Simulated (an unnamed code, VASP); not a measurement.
Cu in VASP and in the unnamed code

The input INCAR:

```
ALGO = Fast ; DIPOL = 0.5 0.5 0.458
EDIFF = 1E-7 ; ENCUT = 520
GGA = PE ; IDIPOL = 3
ISIF = 2 ; ISMEAR = 0
IVDW = 12 ; LASPH = True
LCHARG = True ; LDIPOL = True
LELF = True ; LREAL = Auto
LVACPOTAV = True ; LVHAR = True
LWAVE = False ; NBANDS = 102
NELM = 80 ; PREC = Accurate
SIGMA = 0.1
```

Contents of KPOINTS:

```
k-points
0
Gamma
  4 4 1
```

The input POSCAR:

```
Cu
1.0
    5.0393684365      0.0000000000      0.0000000000
    0.0000000000      5.0393684365      0.0000000000
    0.0000000000      0.0000000000     23.3450573916
Cu
16
Direct
    0.2500000000      0.2500000000      0.3426849575
    0.2500000000      0.7500000000      0.3426849575
    0.7500000000      0.2500000000      0.3426849575
    0.7500000000      0.7500000000      0.3426849575
    0.5000000000      0.5000000000      0.4190045727
    0.5000000000      0.0000000000      0.4190045727
    0.0000000000      0.5000000000      0.4190045727
    0.0000000000      0.0000000000      0.4190045727
    0.7503326500      0.7498560616      0.4959239237
    0.7503568991      0.2497734762      0.4959302962
    0.2499257074      0.7495454936      0.4975980600
    0.2498995631      0.2494831998      0.4976133373
    0.0072024874     -0.0008149679      0.5737089402
    0.0071983063      0.4987493046      0.5736304292
    0.4938657632     -0.0000169001      0.5738499695
    0.4940369022      0.4998167780      0.5738882193
```

Input for the unnamed code:

```yaml
crystal:
  lattice:
    - [5.0393684365, 0.0, 0.0]
    - [0.0, 5.0393684365, 0.0]
    - [0.0, 0.0, 23.3450573916]
  atoms:
    - { symbol: Cu, position: [0.25, 0.25, 0.3426849575] }
    - { symbol: Cu, position: [0.25, 0.75, 0.3426849575] }
    - { symbol: Cu, position: [0.75, 0.25, 0.3426849575] }
    - { symbol: Cu, position: [0.75, 0.75, 0.3426849575] }
    - { symbol: Cu, position: [0.5, 0.5, 0.4190045727] }
    - { symbol: Cu, position: [0.5, 0.0, 0.4190045727] }
    - { symbol: Cu, position: [0.0, 0.5, 0.4190045727] }
    - { symbol: Cu, position: [0.0, 0.0, 0.4190045727] }
    - { symbol: Cu, position: [0.75033265, 0.7498560616, 0.4959239237] }
    - { symbol: Cu, position: [0.7503568991, 0.2497734762, 0.4959302962] }
    - { symbol: Cu, position: [0.2499257074, 0.7495454936, 0.49759806] }
    - { symbol: Cu, position: [0.2498995631, 0.2494831998, 0.4976133373] }
    - { symbol: Cu, position: [0.0072024874, -0.0008149679, 0.5737089402] }
    - { symbol: Cu, position: [0.0071983063, 0.4987493046, 0.5736304292] }
    - { symbol: Cu, position: [0.4938657632, -1.69001e-05, 0.5738499695] }
    - { symbol: Cu, position: [0.4940369022, 0.499816778, 0.5738882193] }
basis:
  ecutwfc: 420
kpoints:
  mp_grid: { grid: [4, 4, 1] }
hamiltonian:
  xc: pbe
  dispersion: d3bj
scf:
  occupations: { method: gaussian, width: 0.1 }
output:
  forces: true
  eigenvalues: true
  write_density: true
  volumetric_format: npy
efield:
  axis: 3
  dipole_correction: true
  ramp_width: 0.04
```

Alike in both runs: task single point; functional PBE; dispersion D3(BJ); k mesh 4 × 4 × 1; occupations gaussian, width 0.1 eV; no spin polarisation.

|  | VASP | unnamed code |
| --- | --- | --- |
| version | VASP 6.6.1 | unnamed code |
| potentials or method | VASP PAW PBE potentials, release 64 (Cu) | scalar-relativistic, plane waves, PAW |
| plane-wave cutoff (eV) | 520 | 420 |
| valence electrons in the cell | 176 | 304 |

|  | VASP | unnamed code | unnamed code less VASP |
| --- | --- | --- | --- |
| gap on the k mesh at the Fermi level (eV) | none | none | - |
| rms of the force components (eV/Å) | 0.141 | 0.143 | +0.0016 |
| work function, face that differs most (eV) | 4.51 | 4.54 | +0.030 |

Atom by atom the forces differ by 0.009 eV/Å (rms over components). A gap of «none» marks a metal or a gap that the smearing closes. VASP's potentials hold 176 valence electrons a cell and the unnamed code's 304, so a difference there can come from the potentials and not from the codes.

Cost of the runs:

|  | VASP | unnamed code |
| --- | --- | --- |
| wall time | not given | 84 s |
| run on | 1 core | 4 threads |
| processor | virtual AMD Turin | AMD EPYC 7571 |
| launch command | `mpirun -np 1 vasp_std > vasp.out` | `dft run input.yaml --threads 4 --pin off --max-ram 10240MiB --backend cpu --events-out ev --progress --plain --runs-dir out` |

Each time is that of a single run on a shared host, so it is rough. A time includes anything else that the run computed. The unnamed code was a development build. These times show the scale of the cost.
